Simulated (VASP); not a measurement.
# Si7Ge: single point with r2SCAN

Crystal: Si7Ge.

```
Si Ge
1.0
     5.46540    0.00000    0.00000
     0.00000    5.46540    0.00000
     0.00000    0.00000    5.46540
Si Ge
7 1
Direct
  0.25262 0.25262 0.25262
  0.00000 0.50000 0.50000
  0.50000 0.50000 0.00000
  0.50000 0.00000 0.50000
  0.74738 0.25262 0.74738
  0.74738 0.74738 0.25262
  0.25262 0.74738 0.74738
  0.98415 0.98415 0.98415
```

This cell differs from its parent crystal: atom 8 (Ge) moved -0.150 Å towards its neighbour atom 1 (Si) at 2.391 Å.

```yaml
Program: VASP 6.6.1
Task: single point
Functional: r2SCAN
Potentials_or_basis: VASP PAW PBE potentials, release 64 (Si, Ge_d)
Cutoff: 520 eV
k_mesh: 6 × 6 × 6
Occupations: gaussian, width 0.05 eV
Spin: no spin polarisation
```

| Quantity | Value |
| --- | --- |
| Pressure | 0.1 GPa |
| Largest force | 1.604 eV/Å |
| Band gap on the k mesh | 0.39 eV |

Forces in eV/Å, atoms in the order of the input:
```
Si  -0.525 -0.525 -0.525
Si   0.150 -0.086 -0.086
Si  -0.086 -0.086  0.150
Si  -0.086  0.150 -0.086
Si  -0.262  0.145 -0.262
Si  -0.262 -0.262  0.145
Si   0.145 -0.262 -0.262
Ge   0.926  0.926  0.926
```

Stress tensor (GPa, compression positive):
```
 0.15 -0.68 -0.68
-0.68  0.15 -0.68
-0.68 -0.68  0.15
```

Levels at points of the mesh, in eV from the valence-band top:
| k point | band 17 | band 18 | band 19 | band 20 | band 21 | band 22 | band 23 | band 24 | band 25 | band 26 |
| --- | --- | --- | --- | --- | --- | --- | --- | --- | --- | --- |
| (0.00, 0.00, 0.00) | -3.25 | -3.08 | -0.31 | -0.31 | 0.00 | 0.39 | 0.63 | 0.82 | 0.82 | 0.92 |
| (0.50, 0.00, 0.00) | -3.78 | -2.31 | -2.29 | -2.19 | -1.96 | 1.02 | 1.20 | 3.18 | 3.25 | 4.25 |
| (0.50, 0.50, 0.00) | -4.05 | -1.78 | -1.74 | -1.56 | -1.38 | 2.39 | 2.39 | 2.44 | 2.69 | 4.81 |
| (0.50, 0.50, 0.50) | -1.54 | -1.54 | -1.48 | -1.48 | -0.99 | 1.14 | 1.58 | 1.62 | 1.62 | 3.17 |

Run time: 14 min on 1 thread of Oxide Virtual Turin-like Processor, with other jobs on the host, peak memory 0.32 GiB.

Caveat: the cell differs from its parent crystal (atom 8 (Ge) moved -0.150 Å towards its neighbour atom 1 (Si) at 2.391 Å); the PAW data sets were made with another functional, which shifts forces and pressure a little. A k mesh can miss the band edges.
